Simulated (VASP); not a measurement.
# VO2 (P4_2/mnm) in VASP: a series of runs

The runs below take VO2 through single point, with PBE+U.

Program: VASP 6.6.1. These are calculated values, not measurements. Logs are shortened: lines on timing, memory, paths and dates and some standing lists are left out, and cuts for length are marked.

**1. The cell of the first run**

The structure is tetragonal, space group P4_2/mnm (No. 136). Conventional cell: a = 4.433 Å, b = 4.433 Å, c = 3.000 Å, α = 90.00°, β = 90.00°, γ = 90.00°. Within 2.5 Å of V (site symmetry mmm) lie 6 O at 1.87 to 1.96 Å. Within 2.6 Å of O (site symmetry m2m) lie 3 V at 1.87 to 1.96 Å and 1 O at 2.52 Å.

**2. Single point, PBE+U, collinear spin, ferromagnetic start (9.83 Å³/atom)**

File INCAR:

```
PREC = Accurate ; ENCUT = 600
EDIFF = 1E-6 ; ISMEAR = 0
SIGMA = 0.02 ; LREAL = False
LASPH = True ; NELM = 200
ALGO = Normal ; ISIF = 2
LWAVE = False ; LCHARG = False
ISPIN = 2 ; MAGMOM = 0.95 0.95 0 0 0 0
LORBIT = 11 ; LMAXMIX = 4
LDAU = True ; LDAUTYPE = 2
LDAUL = 2 -1 ; LDAUU = 3.25 0
LDAUJ = 0 0 ; LDAUPRINT = 1
GGA = PE ; NBANDS = 38
GGA_COMPAT = False
```

File KPOINTS:

```
Automatic mesh
0
Gamma
  6 6 10
```

File POSCAR:

```
VO2
1.0
    4.4327173545      0.0000000000      0.0000000000
    0.0000000000      4.4327173545      0.0000000000
    0.0000000000      0.0000000000      3.0003575538
V O
2 4
Direct
    0.0000000000      0.0000000000      0.0000000000
    0.5000000000      0.5000000000      0.5000000000
    0.2989476278      0.2989476278      0.0000000000
    0.2010523722      0.7989476278      0.5000000000
    0.7010523722      0.7010523722      0.0000000000
    0.7989476278      0.2010523722      0.5000000000
```

Potentials or basis: VASP PAW PBE potentials, release 64 (V_sv, O).

Started as:

```
cat potpaw_PBE.64/V_sv/POTCAR potpaw_PBE.64/O/POTCAR > POTCAR
mpirun -np 1 vasp_std > vasp.out
```

OUTCAR:

```text
PREC = Accurate
   ENCUT = 600
   EDIFF = 1E-6
   ISMEAR = 0
   LREAL = False
   LASPH = True
   NELM = 200
   ISIF = 2
   ISPIN = 2
   LORBIT = 11
   GGA = PE

 ion  position               nearest neighbor table
   1  0.000  0.000  0.000-   3 1.87   5 1.87   4 1.96   6 1.96   4 1.96   6 1.96
   2  0.500  0.500  0.500-   4 1.87   6 1.87   5 1.96   3 1.96   3 1.96   5 1.96
   3  0.299  0.299  0.000-   1 1.87   2 1.96   2 1.96
   4  0.201  0.799  0.500-   2 1.87   1 1.96   1 1.96
   5  0.701  0.701  0.000-   1 1.87   2 1.96   2 1.96
   6  0.799  0.201  0.500-   2 1.87   1 1.96   1 1.96

  LATTYP: Found a simple tetragonal cell.
 ALAT       =     4.4327173545
 C/A-ratio  =     0.6768664261

  Lattice vectors:

 A1 = (   4.4327173545,   0.0000000000,   0.0000000000)
 A2 = (   0.0000000000,   4.4327173545,   0.0000000000)
 A3 = (   0.0000000000,   0.0000000000,   3.0003575538)

Analysis of symmetry for initial positions (statically):
=====================================================================
 Subroutine PRICEL returns:
 Original cell was already a primitive cell.

 Routine SETGRP: Setting up the symmetry group for a
 simple tetragonal supercell.

 Subroutine GETGRP returns: Found 16 space group operations
 (whereof  8 operations were pure point group operations)
 out of a pool of 16 trial point group operations.

The static configuration has the point symmetry D_2h.
 The point group associated with its full space group is D_4h.

Analysis of symmetry for dynamics (positions and initial velocities):
=====================================================================
 Subroutine PRICEL returns:
 Original cell was already a primitive cell.

 Routine SETGRP: Setting up the symmetry group for a
 simple tetragonal supercell.

 Subroutine GETGRP returns: Found 16 space group operations
 (whereof  8 operations were pure point group operations)
 out of a pool of 16 trial point group operations.

The dynamic configuration has the point symmetry D_2h.
 The point group associated with its full space group is D_4h.

Analysis of structural, dynamic, and magnetic symmetry:
=====================================================================
 Subroutine PRICEL returns:
 Original cell was already a primitive cell.
[... 221 lines left out ...]
  o =  0.2909  v = -0.0000 -0.7071 -0.0000 -0.7071  0.0000  0.0000  0.0000  0.0000  0.0000  0.0000      0.0000  0.0000  0.0000  0.0000  0.0000  0.0000  0.0000  0.0000  0.0000  0.0000
  o =  0.3177  v =  0.0000  0.0000  0.0000  0.0000  0.0000 -0.8341  0.0000 -0.5516  0.0000 -0.0000      0.0000  0.0000  0.0000  0.0000  0.0000  0.0000  0.0000  0.0000  0.0000  0.0000
  o =  0.3873  v = -0.8392  0.0000 -0.5438  0.0000 -0.0000  0.0000  0.0000  0.0000  0.0000  0.0000      0.0000  0.0000  0.0000  0.0000  0.0000  0.0000  0.0000  0.0000  0.0000  0.0000
  o =  0.9279  v = -0.5438 -0.0000  0.8392  0.0000  0.0000  0.0000  0.0000  0.0000  0.0000  0.0000      0.0000  0.0000  0.0000  0.0000  0.0000  0.0000  0.0000  0.0000  0.0000  0.0000

 number of electron      50.0000016 magnetization       2.0001857

 Free energy of the ion-electron system (eV)
  ---------------------------------------------------
  ext. energy  EPLUGINS =         0.00000000
  ---------------------------------------------------
  free energy    TOTEN  =       -46.49639221 eV

  energy without entropy =      -46.49639221  energy(sigma->0) =      -46.49639221

 E-fermi :   5.5523     XC(G=0): -11.7985

 val. band max:        5.3266440807   @ k =   0.0000   0.0000   0.0000
 cond. band min:       6.4009334489   @ k =   0.5000   0.0000   0.5000
 fundamental gap:      1.0742893682
 Fermi energy:         5.5523349117

 spin component 1

 k-point     1 :       0.0000    0.0000    0.0000
  band No.  band energies     occupation
      1     -60.1285      1.00000
      2     -60.1178      1.00000
      3     -34.1579      1.00000
      4     -34.1579      1.00000
      5     -33.7822      1.00000
      6     -33.7571      1.00000
[... 1913 lines left out ...]
     36      16.6216      0.00000
     37      19.8489      0.00000

 [... further k-points ...]

 [bands above 37 left out]

------------------------ aborting loop because EDIFF is reached ----------------------------------------

  FORCE on cell =-STRESS in cart. coord.  units (eV):
  Direction    XX          YY          ZZ          XY          YZ          ZX
  --------------------------------------------------------------------------------------
  -------------------------------------------------------------------------------------
  Total        4.2031203      4.2031203      4.1107902     -0.0000000      0.0000000      0.0000000
  in kB      114.2271409    114.2271409    111.7179089     -0.0000000      0.0000000      0.0000000
  external PRESSURE =     113.3907302 kB  Pullay stress =       0.0000000 kB

 VOLUME and BASIS-vectors are now :
 -----------------------------------------------------------------------------
  energy-cutoff  :      600.00
  volume of cell :       58.95
      direct lattice vectors                 reciprocal lattice vectors
     4.432717355  0.000000000  0.000000000     0.225595255  0.000000000  0.000000000
     0.000000000  4.432717355  0.000000000     0.000000000  0.225595255  0.000000000
     0.000000000  0.000000000  3.000357554     0.000000000  0.000000000  0.333293610

 POSITION                                       TOTAL-FORCE (eV/Angst)
 -----------------------------------------------------------------------------------
      0.00000      0.00000      0.00000         0.000000     -0.000000     -0.000000
      2.21636      2.21636      1.50018         0.000000     -0.000000     -0.000000
      1.32515      1.32515      0.00000         0.036279      0.036279      0.000000
      0.89121      3.54151      1.50018        -0.036279      0.036279     -0.000000
      3.10757      3.10757      0.00000        -0.036279     -0.036279     -0.000000
      3.54151      0.89121      1.50018         0.036279     -0.036279     -0.000000
 -----------------------------------------------------------------------------------
    total drift:                                0.000000      0.000000      0.000000

  FREE ENERGIE OF THE ION-ELECTRON SYSTEM (eV)
  ---------------------------------------------------
  free  energy   TOTEN  =       -46.4963922127 eV

  energy  without entropy=      -46.4963922127  energy(sigma->0) =      -46.49639221

 total charge

# of ion       s       p       d       tot
------------------------------------------
    1        2.293   6.348   2.783  11.424
    2        2.293   6.348   2.783  11.424
    3        1.568   3.514   0.000   5.081
    4        1.568   3.514   0.000   5.081
    5        1.568   3.514   0.000   5.081
    6        1.568   3.514   0.000   5.081
--------------------------------------------------
tot         10.856  26.751   5.566  43.173

 magnetization (x)

# of ion       s       p       d       tot
------------------------------------------
    1        0.015   0.013   1.033   1.061
    2        0.015   0.013   1.033   1.061
    3       -0.002  -0.042   0.000  -0.044
    4       -0.002  -0.042   0.000  -0.044
    5       -0.002  -0.042   0.000  -0.044
    6       -0.002  -0.042   0.000  -0.044
--------------------------------------------------
tot          0.022  -0.141   2.066   1.946
```

Wall time 3.7 min (1 thread of Intel Xeon Platinum 8124M at 3.00GHz (Skylake/Cascade Lake), shared host); peak memory 0.35 GiB.

Results:

```
Free energy                                           : -46.4964 eV
Pressure                                              : 11.3 GPa
Largest force                                         : 0.051 eV/Å
Band gap on the k mesh                                : 1.07 eV (least direct gap 1.30 eV)
Net moment                                            : 2.00 μB per cell
Site moments                                          : V +1.06; O -0.04 μB
Valence electrons inside the program's atomic spheres : V 11.42; O 5.08
```

Forces on the atoms (eV/Å):
```
V    0.000  0.000  0.000
V    0.000  0.000  0.000
O    0.036  0.036  0.000
O   -0.036  0.036  0.000
O   -0.036 -0.036  0.000
O    0.036 -0.036  0.000
```

Eigenvalues of the final occupation matrices:
```
    site  spin  trace               eigenvalues
site 1 d     1   1.93  0.15 0.17 0.29 0.39 0.93
site 1 d     2   0.89  0.06 0.11 0.13 0.27 0.32
site 2 d     1   1.93  0.15 0.17 0.29 0.39 0.93
site 2 d     2   0.89  0.06 0.11 0.13 0.27 0.32
```

Caveat: the cell stands under pressure. The state reached can hang on the start; a lower one may exist.

**3. Single point, PBE+U, collinear spin, ferromagnetic start**

This run uses another cell than the first one, of 10.13 Å³/atom.

File INCAR:

```
  PREC = Accurate
  ENCUT = 600
  EDIFF = 1E-6
  ISMEAR = 0
  SIGMA = 0.02
  LREAL = F
  LASPH = T
  NELM = 200
  ALGO = Normal
  ISIF = 2
  LWAVE = F
  LCHARG = F
  ISPIN = 2
  MAGMOM = 0.95 0.95 0 0 0 0
  LORBIT = 11
  LMAXMIX = 4
  LDAU = T
  LDAUTYPE = 2
  LDAUL = 2 -1
  LDAUU = 3.25 0
  LDAUJ = 0 0
  LDAUPRINT = 1
  GGA = PE
  NBANDS = 38
  GGA_COMPAT = F
```

KPOINTS is that of step 2.

File POSCAR:

```
VO2
1.0
    4.4820591965      0.0000000000      0.0000000000
    0.0000000000      4.4820591965      0.0000000000
    0.0000000000      0.0000000000      3.0254235448
V O
2 4
Direct
    0.0000000000      0.0000000000      0.0000000000
    0.5000000000      0.5000000000      0.5000000000
    0.2989922608      0.2989922608      0.0000000000
    0.2010077392      0.7989922608      0.5000000000
    0.7010077392      0.7010077392      0.0000000000
    0.7989922608      0.2010077392      0.5000000000
```

Potentials or basis: VASP PAW PBE potentials, release 64 (V_sv, O).

Started as:

```
cat potpaw_PBE.64/V_sv/POTCAR potpaw_PBE.64/O/POTCAR > POTCAR
mpirun -np 1 vasp_std > vasp.out
```

OUTCAR:

```text
PREC = Accurate
   ENCUT = 600
   EDIFF = 1E-6
   ISMEAR = 0
   LREAL = F
   LASPH = T
   NELM = 200
   ISIF = 2
   ISPIN = 2
   LORBIT = 11
   GGA = PE

 ion  position               nearest neighbor table
   1  0.000  0.000  0.000-   3 1.90   5 1.90   4 1.98   6 1.98   4 1.98   6 1.98
   2  0.500  0.500  0.500-   4 1.90   6 1.90   5 1.98   3 1.98   3 1.98   5 1.98
   3  0.299  0.299  0.000-   1 1.90   2 1.98   2 1.98
   4  0.201  0.799  0.500-   2 1.90   1 1.98   1 1.98
   5  0.701  0.701  0.000-   1 1.90   2 1.98   2 1.98
   6  0.799  0.201  0.500-   2 1.90   1 1.98   1 1.98

  LATTYP: Found a simple tetragonal cell.
 ALAT       =     4.4820591965
 C/A-ratio  =     0.6750074937

  Lattice vectors:

 A1 = (   4.4820591965,   0.0000000000,   0.0000000000)
 A2 = (   0.0000000000,   4.4820591965,   0.0000000000)
 A3 = (   0.0000000000,   0.0000000000,   3.0254235448)

Analysis of symmetry for initial positions (statically):
=====================================================================
 Subroutine PRICEL returns:
 Original cell was already a primitive cell.

 Routine SETGRP: Setting up the symmetry group for a
 simple tetragonal supercell.

 Subroutine GETGRP returns: Found 16 space group operations
 (whereof  8 operations were pure point group operations)
 out of a pool of 16 trial point group operations.

The static configuration has the point symmetry D_2h.
 The point group associated with its full space group is D_4h.

Analysis of symmetry for dynamics (positions and initial velocities):
=====================================================================
 Subroutine PRICEL returns:
 Original cell was already a primitive cell.

 Routine SETGRP: Setting up the symmetry group for a
 simple tetragonal supercell.

 Subroutine GETGRP returns: Found 16 space group operations
 (whereof  8 operations were pure point group operations)
 out of a pool of 16 trial point group operations.

The dynamic configuration has the point symmetry D_2h.
 The point group associated with its full space group is D_4h.

Analysis of structural, dynamic, and magnetic symmetry:
=====================================================================
 Subroutine PRICEL returns:
 Original cell was already a primitive cell.

 Routine SETGRP: Setting up the symmetry group for a
 simple tetragonal supercell.

 Subroutine GETGRP returns: Found 16 space group operations
 (whereof  8 operations were pure point group operations)
 out of a pool of 16 trial point group operations.

The overall configuration has the point symmetry D_2h.
 The point group associated with its full space group is D_4h.

 Subroutine INISYM returns: Found 16 space group operations
 (whereof  8 operations are pure point group operations),
[... 179 lines left out ...]

atom =   2  type =  1  l = 2

 onsite density matrix

spin component  1

  0.5405  0.0000 -0.2494  0.0000  0.0000
  0.0000  0.2153  0.0000  0.0702  0.0000
 -0.2494  0.0000  0.7668  0.0000 -0.0000
  0.0000  0.0702  0.0000  0.2153  0.0000
  0.0000  0.0000 -0.0000  0.0000  0.1727

spin component  2

  0.2313  0.0000  0.1162  0.0000 -0.0000
  0.0000  0.1874  0.0000  0.0769  0.0000
  0.1162  0.0000  0.1316  0.0000 -0.0000
  0.0000  0.0769  0.0000  0.1874  0.0000
 -0.0000  0.0000 -0.0000  0.0000  0.1271

 occupancies and eigenvectors

  o =  0.0550  v =  0.0000  0.0000  0.0000  0.0000  0.0000 -0.5502  0.0000  0.8350 -0.0000  0.0000      0.0000  0.0000  0.0000  0.0000  0.0000  0.0000  0.0000  0.0000  0.0000  0.0000
  o =  0.1105  v =  0.0000  0.0000  0.0000  0.0000  0.0000 -0.0000 -0.7071  0.0000  0.7071  0.0000      0.0000  0.0000  0.0000  0.0000  0.0000  0.0000  0.0000  0.0000  0.0000  0.0000
  o =  0.1271  v =  0.0000  0.0000  0.0000  0.0000  0.0000  0.0000  0.0000 -0.0000 -0.0000  1.0000      0.0000  0.0000  0.0000  0.0000  0.0000  0.0000  0.0000  0.0000  0.0000  0.0000
  o =  0.1451  v =  0.0000 -0.7071  0.0000  0.7071 -0.0000  0.0000  0.0000  0.0000  0.0000  0.0000      0.0000  0.0000  0.0000  0.0000  0.0000  0.0000  0.0000  0.0000  0.0000  0.0000
  o =  0.1727  v =  0.0000 -0.0000  0.0000  0.0000  1.0000  0.0000  0.0000  0.0000  0.0000  0.0000      0.0000  0.0000  0.0000  0.0000  0.0000  0.0000  0.0000  0.0000  0.0000  0.0000
  o =  0.2642  v =  0.0000  0.0000  0.0000  0.0000  0.0000 -0.0000 -0.7071  0.0000 -0.7071  0.0000      0.0000  0.0000  0.0000  0.0000  0.0000  0.0000  0.0000  0.0000  0.0000  0.0000
  o =  0.2855  v =  0.0000 -0.7071  0.0000 -0.7071 -0.0000  0.0000  0.0000  0.0000  0.0000  0.0000      0.0000  0.0000  0.0000  0.0000  0.0000  0.0000  0.0000  0.0000  0.0000  0.0000
  o =  0.3079  v =  0.0000  0.0000  0.0000  0.0000  0.0000 -0.8350  0.0000 -0.5502  0.0000  0.0000      0.0000  0.0000  0.0000  0.0000  0.0000  0.0000  0.0000  0.0000  0.0000  0.0000
  o =  0.3798  v = -0.8406  0.0000 -0.5417  0.0000  0.0000  0.0000  0.0000  0.0000  0.0000  0.0000      0.0000  0.0000  0.0000  0.0000  0.0000  0.0000  0.0000  0.0000  0.0000  0.0000
  o =  0.9275  v = -0.5417  0.0000  0.8406  0.0000 -0.0000  0.0000  0.0000  0.0000  0.0000  0.0000      0.0000  0.0000  0.0000  0.0000  0.0000  0.0000  0.0000  0.0000  0.0000  0.0000

 number of electron      49.9999995 magnetization       1.9999879

 Free energy of the ion-electron system (eV)
  ---------------------------------------------------
  ext. energy  EPLUGINS =         0.00000000
  ---------------------------------------------------
  free energy    TOTEN  =       -46.58525390 eV

  energy without entropy =      -46.58525390  energy(sigma->0) =      -46.58525390

 E-fermi :   5.2799     XC(G=0): -11.6298

 val. band max:        5.0061279364   @ k =   0.0000   0.0000   0.0000
 cond. band min:       5.9983890757   @ k =   0.5000   0.0000   0.5000
 fundamental gap:      0.9922611393
 Fermi energy:         5.2798902834

 spin component 1

 k-point     1 :       0.0000    0.0000    0.0000
  band No.  band energies     occupation
      1     -60.5641      1.00000
      2     -60.5552      1.00000
      3     -34.5713      1.00000
      4     -34.5713      1.00000
      5     -34.2099      1.00000
      6     -34.1883      1.00000
[... 1913 lines left out ...]
     36      16.0219      0.00000
     37      19.2518      0.00000

 [... further k-points ...]

 [bands above 37 left out]

------------------------ aborting loop because EDIFF is reached ----------------------------------------

  FORCE on cell =-STRESS in cart. coord.  units (eV):
  Direction    XX          YY          ZZ          XY          YZ          ZX
  --------------------------------------------------------------------------------------
  -------------------------------------------------------------------------------------
  Total        1.3191942      1.3191942      1.2232947      0.0000000      0.0000000      0.0000000
  in kB       34.7758650     34.7758650     32.2478164      0.0000000      0.0000000      0.0000000
  external PRESSURE =      33.9331821 kB  Pullay stress =       0.0000000 kB

 VOLUME and BASIS-vectors are now :
 -----------------------------------------------------------------------------
  energy-cutoff  :      600.00
  volume of cell :       60.78
      direct lattice vectors                 reciprocal lattice vectors
     4.482059196  0.000000000  0.000000000     0.223111734  0.000000000  0.000000000
     0.000000000  4.482059196  0.000000000     0.000000000  0.223111734  0.000000000
     0.000000000  0.000000000  3.025423545     0.000000000  0.000000000  0.330532233

 POSITION                                       TOTAL-FORCE (eV/Angst)
 -----------------------------------------------------------------------------------
      0.00000      0.00000      0.00000         0.000000     -0.000000      0.000000
      2.24103      2.24103      1.51271         0.000000     -0.000000      0.000000
      1.34010      1.34010      0.00000         0.032651      0.032651      0.000000
      0.90093      3.58113      1.51271        -0.032651      0.032651      0.000000
      3.14196      3.14196      0.00000        -0.032651     -0.032651     -0.000000
      3.58113      0.90093      1.51271         0.032651     -0.032651     -0.000000
 -----------------------------------------------------------------------------------
    total drift:                                0.000000      0.000000      0.000000

  FREE ENERGIE OF THE ION-ELECTRON SYSTEM (eV)
  ---------------------------------------------------
  free  energy   TOTEN  =       -46.5852538997 eV

  energy  without entropy=      -46.5852538997  energy(sigma->0) =      -46.58525390

 total charge

# of ion       s       p       d       tot
------------------------------------------
    1        2.282   6.326   2.744  11.352
    2        2.282   6.326   2.744  11.352
    3        1.566   3.496   0.000   5.062
    4        1.566   3.496   0.000   5.062
    5        1.566   3.496   0.000   5.062
    6        1.566   3.496   0.000   5.062
--------------------------------------------------
tot         10.829  26.635   5.488  42.952

 magnetization (x)

# of ion       s       p       d       tot
------------------------------------------
    1        0.014   0.013   1.043   1.071
    2        0.014   0.013   1.043   1.071
    3       -0.002  -0.047   0.000  -0.049
    4       -0.002  -0.047   0.000  -0.049
    5       -0.002  -0.047   0.000  -0.049
    6       -0.002  -0.047   0.000  -0.049
--------------------------------------------------
tot          0.021  -0.163   2.087   1.945
```

Run time: 2.3 min. Hardware: 1 thread of AMD EPYC 9R45 (Zen 5), shared host; peak memory 0.32 GiB.

Results:

```
Free energy                                           : -46.5853 eV
Pressure                                              : 3.4 GPa
Largest force                                         : 0.046 eV/Å
Band gap on the k mesh                                : 0.99 eV (least direct gap 1.24 eV)
Net moment                                            : 2.00 μB per cell
Site moments                                          : V +1.07; O -0.05 μB
Valence electrons inside the program's atomic spheres : V 11.35; O 5.06
```

Forces on the atoms (eV/Å):
```
V    0.000  0.000  0.000
V    0.000  0.000  0.000
O    0.033  0.033  0.000
O   -0.033  0.033  0.000
O   -0.033 -0.033  0.000
O    0.033 -0.033  0.000
```

Stress tensor (GPa, compression positive):
```
3.48 0.00 0.00
0.00 3.48 0.00
0.00 0.00 3.22
```

Eigenvalues of the final occupation matrices:
```tsv
site	spin	trace	eigenvalues
site 1 d	1	1.91	0.15 0.17 0.29 0.38 0.93
site 1 d	2	0.86	0.06 0.11 0.13 0.26 0.31
site 2 d	1	1.91	0.15 0.17 0.29 0.38 0.93
site 2 d	2	0.86	0.06 0.11 0.13 0.26 0.31
```

Caveat: the cell stands under pressure. The state reached can hang on the start; a lower one may exist.
